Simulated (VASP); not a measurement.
**YZrF2: relaxation of cell and atoms with PBE**

YZrF2:

```
Y Zr F
1.0
     4.51147    0.00000    0.00000
     0.00000    4.51147    0.00000
     0.00000    0.00000    3.35290
Y Zr F
1 1 2
Direct
  0.50000 0.50000 0.50000
  0.00000 0.00000 0.00000
  0.50000 0.00000 0.00000
  0.00000 0.50000 0.00000
```

```
Program                : VASP 6.6.1
Task                   : relaxation of cell and atoms
Functional             : PBE
Potentials or basis    : VASP PAW PBE potentials, release 64 (Y_sv, Zr_sv, F)
Cutoff                 : 600 eV
k mesh                 : 10 × 10 × 14
Occupations            : gaussian, width 0.1 eV
Spin                   : no spin polarisation
Dipole correction      : no
Further INCAR settings : ALGO = Normal; EDIFF = 1e-06; IBRION = 2; EDIFFG = -0.01; NSW = 100; ISIF = 3
```

```json
{"Relaxed volume": "16.99 Å³/atom", "Relaxed cell": "a = 4.517 Å, b = 4.517 Å, c = 3.331 Å, α = 90.00°, β = 90.00°, γ = 90.00°", "Space group after relaxing (to 0.1 Å)": "P4/mmm (No. 123)", "Energy gained by relaxing": "0.2 meV/atom", "Ionic steps": "6", "Pressure after relaxing": "0.0 GPa", "Band gap on the k mesh": "zero (an odd number of electrons rules out a gap without spin polarisation)"}
```

Step by step:
| step | energy change (eV) | largest force (eV/Å) | pressure (GPa) | volume (Å³) |
| --- | --- | --- | --- | --- |
| 1 | 0.0000 | 0.0000 | -0.16 | 68.24 |
| 2 | -0.0004 | 0.0000 | -0.05 | 68.08 |
| 3 | -0.0006 | 0.0000 | 0.06 | 67.94 |
| 4 | -0.0004 | 0.0000 | 0.28 | 67.65 |
| 5 | -0.0006 | 0.0000 | 0.11 | 67.86 |
| 6 | -0.0007 | 0.0000 | -0.03 | 67.96 |

Final structure:
```yaml
crystal:
  lattice:
    - [4.51672, 0.00000, 0.00000]
    - [0.00000, 4.51672, 0.00000]
    - [0.00000, 0.00000, 3.33131]
  atoms:
    - { symbol: Y, position: [0.50000, 0.50000, 0.50000] }
    - { symbol: Zr, position: [0.00000, 0.00000, 0.00000] }
    - { symbol: F, position: [0.50000, 0.00000, 0.00000] }
    - { symbol: F, position: [0.00000, 0.50000, 0.00000] }
```

Levels at points of the mesh, in eV from the Fermi level:
```csv
k point,band 14,band 15,band 16,band 17,band 18,band 19,band 20,band 21,band 22
"(0.00, 0.00, 0.00)",-8.04,-7.71,-7.59,-3.53,-1.86,-1.43,0.55,1.01,1.22
"(0.50, 0.00, 0.00)",-8.33,-7.78,-7.75,-2.39,-1.09,-0.27,0.41,0.55,1.58
"(0.50, 0.50, 0.00)",-7.98,-7.89,-7.89,-2.55,-0.50,0.69,1.97,1.98,1.98
"(0.00, 0.00, 0.50)",-8.42,-8.04,-8.04,-0.92,-0.92,0.08,0.38,1.63,1.68
"(0.50, 0.00, 0.50)",-8.30,-8.27,-8.21,-1.73,-0.67,0.10,0.22,1.75,2.49
"(0.50, 0.50, 0.50)",-8.51,-8.51,-7.81,-0.58,-0.03,-0.03,0.20,0.20,1.46
```

It took 30 min on 1 thread of Intel Xeon 8259CL, with other jobs on the host, peak memory 0.49 GiB.

Caveat: an odd number of electrons without spin polarisation forces a metal; a magnetic or distorted state may lie lower.
